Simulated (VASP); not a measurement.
TeWSe: single point with PBE+D3(BJ)

System: TeWSe, a slab with vacuum.

```xyz
3
Lattice="3.3410 0.0000 0.0000 -1.6705 2.8934 0.0000 0.0000 0.0000 32.0000" Properties=species:S:1:pos:R:3 pbc="T T T"
W     0.0000    0.0000   16.1180
Se    0.0000    1.9289   17.8788
Te    1.6705    0.9645   14.0138
```

```json
{"Program": "VASP 6.6.1", "Task": "single point", "Functional": "PBE", "Dispersion": "D3(BJ)", "Potentials or basis": "VASP PAW PBE potentials, release 64 (W_sv, Se, Te)", "Cutoff": "400 eV", "k mesh": "12 × 12 × 1", "Occupations": "gaussian, width 0.01 eV", "Spin": "no spin polarisation"}
```

```
Largest force              : 1.444 eV/Å
Band gap on the k mesh     : 0.33 eV (least direct gap 0.46 eV)
Dispersion energy per atom : -0.361 eV
```

Forces on the atoms (eV/Å):
```
W    0.000  0.000  0.146
Se   0.000  0.000 -1.444
Te   0.000  0.000  1.298
```

Levels at points of the mesh, in eV from the valence-band top:
| k point | band 9 | band 10 | band 11 | band 12 | band 13 | band 14 | band 15 | band 16 | band 17 | band 18 |
| --- | --- | --- | --- | --- | --- | --- | --- | --- | --- | --- |
| (0.00, 0.00, 0.00) | -2.17 | -2.17 | -1.20 | -0.09 | -0.09 | 1.57 | 1.57 | 3.13 | 3.81 | 3.81 |
| (0.50, 0.00, 0.00) | -4.14 | -2.65 | -2.65 | -1.86 | -0.39 | 1.42 | 1.96 | 3.21 | 3.27 | 4.25 |

Wall time 4.2 min on 1 thread of Intel(R) Xeon(R) Processor (Emerald Rapids), with other jobs on the host, peak memory 0.39 GiB.

Caveat: spin-orbit coupling is left out, which moves the levels of the heavy elements.
